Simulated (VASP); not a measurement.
# Zn3NiS4 (P-43m) in VASP: single point with PBE

Aim: the single point of Zn3NiS4 with PBE.

Everything below comes from runs of VASP 6.6.1. Logs are shortened: lines on timing, memory, paths and dates and some standing lists are left out, and cuts for length are marked.

## Step 1: The cell of the first run

The structure is cubic, space group P-43m (No. 215). The conventional cell has a = 5.410 Å, b = 5.410 Å, c = 5.410 Å, α = 90.00°, β = 90.00°, γ = 90.00°. Ni (site symmetry -43m) has 4 S at 2.34 Å within 3.1 Å. Zn (site symmetry -42m) has 4 S at 2.34 Å within 3.1 Å. S (site symmetry 3m) has 1 Ni at 2.34 Å and 3 Zn at 2.34 Å within 3.1 Å.

## Step 2: Single point, PBE, collinear spin, ferromagnetic start

INCAR reads:

```
SYSTEM = Zn3NiS4
PREC = Accurate
ENCUT = 600
EDIFF = 1E-6
ISMEAR = 0
SIGMA = 0.01
LREAL = .FALSE.
LASPH = .TRUE.
NELM = 200
ALGO = Normal
ISIF = 2
LWAVE = .FALSE.
LCHARG = .TRUE.
ISPIN = 2
MAGMOM = 0.25 0.25 0.25 0.25 0.25 0.25 0.25 0.25
LORBIT = 11
NUPDOWN = 2.0
LMAXMIX = 4
GGA = PE
LELF = .TRUE.
LVHAR = .TRUE.
NBANDS = 49
GGA_COMPAT = .FALSE.
```

KPOINTS reads:

```
regular mesh
0
G
  1 1 1
  0 0 0
```

POSCAR reads:

```
Zn3NiS4
1.0
    5.4100000000      0.0000000000      0.0000000000
    0.0000000000      5.4100000000      0.0000000000
    0.0000000000      0.0000000000      5.4100000000
Ni Zn S
1 3 4
Direct
    0.0000000000      0.0000000000      0.0000000000
    0.0000000000      0.5000000000      0.5000000000
    0.5000000000      0.0000000000      0.5000000000
    0.5000000000      0.5000000000      0.0000000000
    0.2500000000      0.2500000000      0.2500000000
    0.2500000000      0.7500000000      0.7500000000
    0.7500000000      0.2500000000      0.7500000000
    0.7500000000      0.7500000000      0.2500000000
```

Potentials or basis: VASP PAW PBE potentials, release 64 (Ni, Zn, S).

The run is started by

```console
$ cat potpaw_PBE.64/Ni/POTCAR potpaw_PBE.64/Zn/POTCAR potpaw_PBE.64/S/POTCAR > POTCAR
$ mpirun -np 1 vasp_gam > vasp.out
```

OUTCAR:

```text
SYSTEM = Zn3NiS4
   PREC = Accurate
   ENCUT = 600
   EDIFF = 1E-6
   ISMEAR = 0
   LREAL = .FALSE.
   LASPH = .TRUE.
   NELM = 200
   ISIF = 2
   ISPIN = 2
   LORBIT = 11
   NUPDOWN = 2.0
   GGA = PE

 ion  position               nearest neighbor table
   1  0.000  0.000  0.000-   5 2.34   6 2.34   7 2.34   8 2.34
   2  0.000  0.500  0.500-   5 2.34   6 2.34   7 2.34   8 2.34
   3  0.500  0.000  0.500-   5 2.34   6 2.34   7 2.34   8 2.34
   4  0.500  0.500  0.000-   5 2.34   6 2.34   7 2.34   8 2.34
   5  0.250  0.250  0.250-   1 2.34   2 2.34   3 2.34   4 2.34
   6  0.250  0.750  0.750-   1 2.34   2 2.34   3 2.34   4 2.34
   7  0.750  0.250  0.750-   1 2.34   2 2.34   3 2.34   4 2.34
   8  0.750  0.750  0.250-   1 2.34   2 2.34   3 2.34   4 2.34

  LATTYP: Found a simple cubic cell.
 ALAT       =     5.4100000000

  Lattice vectors:

 A1 = (   5.4100000000,   0.0000000000,   0.0000000000)
 A2 = (   0.0000000000,   5.4100000000,   0.0000000000)
 A3 = (   0.0000000000,   0.0000000000,   5.4100000000)

Analysis of symmetry for initial positions (statically):
=====================================================================
 Subroutine PRICEL returns:
 Original cell was already a primitive cell.

 Routine SETGRP: Setting up the symmetry group for a
 simple cubic supercell.

 Subroutine GETGRP returns: Found 24 space group operations
 (whereof 24 operations were pure point group operations)
 out of a pool of 48 trial point group operations.

The static configuration has the point symmetry T_d .

Analysis of symmetry for dynamics (positions and initial velocities):
=====================================================================
 Subroutine PRICEL returns:
 Original cell was already a primitive cell.

 Routine SETGRP: Setting up the symmetry group for a
 simple cubic supercell.

 Subroutine GETGRP returns: Found 24 space group operations
 (whereof 24 operations were pure point group operations)
 out of a pool of 48 trial point group operations.

The dynamic configuration has the point symmetry T_d .

Analysis of structural, dynamic, and magnetic symmetry:
=====================================================================
 Subroutine PRICEL returns:
 Original cell was already a primitive cell.

 Routine SETGRP: Setting up the symmetry group for a
 simple cubic supercell.

 Subroutine GETGRP returns: Found 24 space group operations
 (whereof 24 operations were pure point group operations)
 out of a pool of 48 trial point group operations.
[... 132 lines left out ...]
  ext. energy  EPLUGINS =         0.00000000
  ---------------------------------------------------
  free energy    TOTEN  =       -26.39721538 eV

  energy without entropy =      -26.38950227  energy(sigma->0) =      -26.39335882

 E-fermi :   3.7376     XC(G=0):  -9.4874

 val. band max:        3.0802918021   @ k =   0.0000   0.0000   0.0000
 cond. band min:       3.7406778619   @ k =   0.0000   0.0000   0.0000
 fundamental gap:      0.6603860597
 Fermi energy:         3.1533410581

 spin component 1

 k-point     1 :       0.0000    0.0000    0.0000
  band No.  band energies     occupation
      1     -10.5488      1.00000
      2      -9.3412      1.00000
      3      -9.3412      1.00000
      4      -9.3412      1.00000
      5      -4.0577      1.00000
      6      -4.0577      1.00000
[... 39 lines left out ...]
     46       9.1206      0.00000
     47      13.5624      0.00000
 Fermi energy:         3.7376397781

 spin component 2

 k-point     1 :       0.0000    0.0000    0.0000
  band No.  band energies     occupation
      1     -10.3469      1.00000
      2      -9.1071      1.00000
      3      -9.1071      1.00000
      4      -9.1071      1.00000
      5      -4.0131      1.00000
      6      -4.0131      1.00000
[... 39 lines left out ...]
     46       9.1883      0.00000
     47      13.6667      0.00000
 [bands above 47 left out]

------------------------ aborting loop because EDIFF is reached ----------------------------------------

  FORCE on cell =-STRESS in cart. coord.  units (eV):
  Direction    XX          YY          ZZ          XY          YZ          ZX
  --------------------------------------------------------------------------------------
  -------------------------------------------------------------------------------------
  Total        1.5338326      1.5338326      1.5338326      0.0000000      0.0000000      0.0000000
  in kB       15.5201799     15.5201799     15.5201799      0.0000000      0.0000000      0.0000000
  external PRESSURE =      15.5201799 kB  Pullay stress =       0.0000000 kB

 VOLUME and BASIS-vectors are now :
 -----------------------------------------------------------------------------
  energy-cutoff  :      600.00
  volume of cell :      158.34
      direct lattice vectors                 reciprocal lattice vectors
     5.410000000  0.000000000  0.000000000     0.184842884  0.000000000  0.000000000
     0.000000000  5.410000000  0.000000000     0.000000000  0.184842884  0.000000000
     0.000000000  0.000000000  5.410000000     0.000000000  0.000000000  0.184842884

 POSITION                                       TOTAL-FORCE (eV/Angst)
 -----------------------------------------------------------------------------------
      0.00000      0.00000      0.00000        -0.000000     -0.000000     -0.000000
      0.00000      2.70500      2.70500        -0.000000     -0.000000     -0.000000
      2.70500      0.00000      2.70500         0.000000     -0.000000     -0.000000
      2.70500      2.70500      0.00000         0.000000     -0.000000     -0.000000
      1.35250      1.35250      1.35250        -0.348319     -0.348319     -0.348319
      1.35250      4.05750      4.05750        -0.348319      0.348319      0.348319
      4.05750      1.35250      4.05750         0.348319     -0.348319      0.348319
      4.05750      4.05750      1.35250         0.348319      0.348319     -0.348319
 -----------------------------------------------------------------------------------
    total drift:                                0.000000     -0.000000     -0.000000

  FREE ENERGIE OF THE ION-ELECTRON SYSTEM (eV)
  ---------------------------------------------------
  free  energy   TOTEN  =       -26.3972153794 eV

  energy  without entropy=      -26.3895022657  energy(sigma->0) =      -26.39335882

 total charge

# of ion       s       p       d       tot
------------------------------------------
    1        0.340   0.382   8.306   9.028
    2        0.503   0.479   9.787  10.768
    3        0.503   0.479   9.787  10.768
    4        0.503   0.479   9.787  10.768
    5        1.272   2.494   0.000   3.767
    6        1.272   2.494   0.000   3.767
    7        1.272   2.494   0.000   3.767
    8        1.272   2.494   0.000   3.767
--------------------------------------------------
tot          6.938  11.795  37.667  56.400

 magnetization (x)

# of ion       s       p       d       tot
------------------------------------------
    1        0.000   0.031   0.961   0.993
    2       -0.009  -0.006   0.031   0.016
    3       -0.009  -0.006   0.031   0.016
    4       -0.009  -0.006   0.031   0.016
    5        0.006   0.164   0.000   0.171
    6        0.006   0.164   0.000   0.171
    7        0.006   0.164   0.000   0.171
    8        0.006   0.164   0.000   0.171
--------------------------------------------------
tot         -0.002   0.671   1.053   1.722
```

OSZICAR:

```text
N       E                     dE             d eps       ncg     rms          rms(c)
DAV:   1     0.769104045769E+03    0.76910E+03   -0.34706E+04   196   0.223E+03
DAV:   2     0.120413536488E+03   -0.64869E+03   -0.60994E+03   196   0.514E+02
DAV:   3    -0.187890804186E+02   -0.13920E+03   -0.12349E+03   221   0.189E+02
DAV:   4    -0.293881064646E+02   -0.10599E+02   -0.10526E+02   223   0.507E+01
DAV:   5    -0.296346785107E+02   -0.24657E+00   -0.24624E+00   224   0.824E+00    0.204E+01
DAV:   6    -0.353531781263E+02   -0.57185E+01   -0.71722E+01   232   0.889E+01    0.346E+01
DAV:   7    -0.267972164277E+02    0.85560E+01   -0.14416E+01   232   0.622E+01    0.120E+01
DAV:   8    -0.267349553977E+02    0.62261E-01   -0.77817E+00   240   0.289E+01    0.103E+01
DAV:   9    -0.263860137486E+02    0.34894E+00   -0.26899E+00   224   0.157E+01    0.286E+00
DAV:  10    -0.264007902198E+02   -0.14776E-01   -0.23690E-01   264   0.392E+00    0.142E+00
DAV:  11    -0.263960286860E+02    0.47615E-02   -0.24404E-02   256   0.136E+00    0.684E-01
DAV:  12    -0.263957869272E+02    0.24176E-03   -0.73719E-03   280   0.726E-01    0.308E-01
DAV:  13    -0.263965528294E+02   -0.76590E-03   -0.11289E-03   232   0.190E-01    0.167E-01
DAV:  14    -0.263971435275E+02   -0.59070E-03   -0.56507E-04   208   0.189E-01    0.522E-02
DAV:  15    -0.263972057822E+02   -0.62255E-04   -0.85593E-05   240   0.501E-02    0.167E-02
DAV:  16    -0.263972100508E+02   -0.42686E-05   -0.74939E-06   184   0.244E-02    0.977E-03
DAV:  17    -0.263972149918E+02   -0.49410E-05   -0.58287E-06   216   0.140E-02    0.642E-03
DAV:  18    -0.263972153794E+02   -0.38767E-06   -0.52134E-07   168   0.461E-03
   1 F= -.26397215E+02 E0= -.26393359E+02  d E =-.771311E-02  mag=     2.0000
```

Run time: 50 s. Hardware: 1 thread of AMD EPYC 7R43 (Zen 3), shared host; peak memory 0.35 GiB.

What came out:

```
Free energy                                           : -26.3972 eV
Pressure                                              : 1.6 GPa
Net moment                                            : 2.00 μB per cell
Site moments                                          : Ni +0.99; Zn +0.02; S +0.17 μB
Valence electrons inside the program's atomic spheres : Ni 9.03; Zn 10.77; S 3.77
```

Caveat: the k points lie up to 1.16 Å⁻¹ apart, too coarse for converged energies, forces and pressures; the total moment is fixed, so each spin has its own Fermi level and the state may be an excited one; a cell with one magnetic atom can't hold antiferromagnetic order, which such compounds often take.
